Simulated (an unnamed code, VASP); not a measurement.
# B: VASP beside the unnamed code

INCAR

```
PREC = Accurate
ENCUT = 600
EDIFF = 1E-6
ISMEAR = -1
SIGMA = 0.05
LREAL = False
LASPH = True
NELM = 80
ALGO = Normal
ISIF = 3
LWAVE = False
LCHARG = False
GGA = PE
IBRION = 2
NSW = 100
EDIFFG = -0.005
```

File KPOINTS:

```
regular mesh
0
Gamma
  16 16 16
```

File POSCAR:

```
B
1.0
    0.0000000000      2.2322827293      2.2322827293
    2.2322827293      0.0000000000      2.2322827293
    2.2322827293      2.2322827293      0.0000000000
B
2
Direct
    0.0000000000      0.0000000000      0.0000000000
    0.2500000000      0.2500000000      0.2500000000
```

Input for the unnamed code:

```yaml
crystal:
  lattice:
    - [0.0, 2.2322827293, 2.2322827293]
    - [2.2322827293, 0.0, 2.2322827293]
    - [2.2322827293, 2.2322827293, 0.0]
  atoms:
    - { symbol: B, position: [0.0, 0.0, 0.0] }
    - { symbol: B, position: [0.25, 0.25, 0.25] }
kpoints:
  mp_grid: { grid: [16, 16, 16] }
scf:
  occupations: { method: fermi_dirac, width: 0.05 }
hamiltonian:
  xc: pbe
  pseudopotentials: { kind: paw }
output:
  forces: true
  stress: true
relax:
  f_tol: 0.005
  max_steps: 80
  cell: {}
```

Alike in both runs: task relaxation of cell and atoms; functional PBE; k mesh 16 × 16 × 16; occupations fermi-dirac, width 0.05 eV; no spin polarisation.

|  | VASP | unnamed code |
| --- | --- | --- |
| version | VASP 6.6.1 | unnamed code |
| potentials or method | VASP PAW PBE potentials, release 64 (B) | PAW with the unnamed code's default frozen-core files, scalar-relativistic |
| plane-wave cutoff (eV) | 600 | 420 |
| valence electrons in the cell | 6 | 6 |

```tsv
	VASP	unnamed code	unnamed code less VASP
relaxed volume (Å³/atom)	8.32	8.32	-0.002
relaxed cell length with the largest relative difference (Å)	2.866	2.865	-0.0003
```

Noted on VASP's run: the volume moved by over 15 %.
